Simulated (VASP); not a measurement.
A run of VASP 6.6.1:

INCAR

```
PREC     = Accurate       # precision mode
ENCUT    = 600            # plane-wave cutoff, eV
EDIFF    = 1E-7           # SCF threshold, eV
ISMEAR   = -1             # smearing method
SIGMA    = 0.05           # smearing width, eV
LREAL    = False          # projectors in reciprocal space
LASPH    = True           # aspherical terms in the spheres
NELM     = 100            # most SCF steps
ALGO     = Normal         # electronic algorithm
ISIF     = 3              # what is computed and relaxed
LWAVE    = False          # write WAVECAR
LCHARG   = False          # write CHGCAR
GGA      = PE             # functional
IVDW     = 12             # dispersion correction
IBRION   = 2              # ionic algorithm
NSW      = 60             # ionic steps
EDIFFG   = -0.01          # ionic threshold
```

KPOINTS

```
regular mesh
0
Gamma
  5 5 5
```

POSCAR

```
CsSnI3
1.0
    6.2057000000      0.0000000000      0.0000000000
    0.0000000000      6.2057000000      0.0000000000
    0.0000000000      0.0000000000      6.2057000000
Cs I Sn
1 3 1
Direct
    0.0000000000      0.0000000000      0.0000000000
    0.5000000000      0.5000000000      0.0000000000
    0.5000000000      0.0000000000      0.5000000000
    0.0000000000      0.5000000000      0.5000000000
    0.5000000000      0.5000000000      0.5000000000
```

Potentials or basis: VASP PAW PBE potentials, release 64 (Cs_sv, I, Sn_d).

Command:

```bash
$ cat potpaw_PBE.64/Cs_sv/POTCAR potpaw_PBE.64/I/POTCAR potpaw_PBE.64/Sn_d/POTCAR > POTCAR
$ mpirun -np 1 vasp_std > vasp.out
```

Hardware: 1 thread of AMD EPYC 9R45 96-Core Processor (Zen 5), on a shared host.

Question: How long does it take, and how much memory?

Answer: Wall time 2.2 min on 1 thread of AMD EPYC 9R45 96-Core Processor (Zen 5) (shared host), peak memory 0.39 GiB. Counts: scf iterations 32, k points 10, ion steps 3.
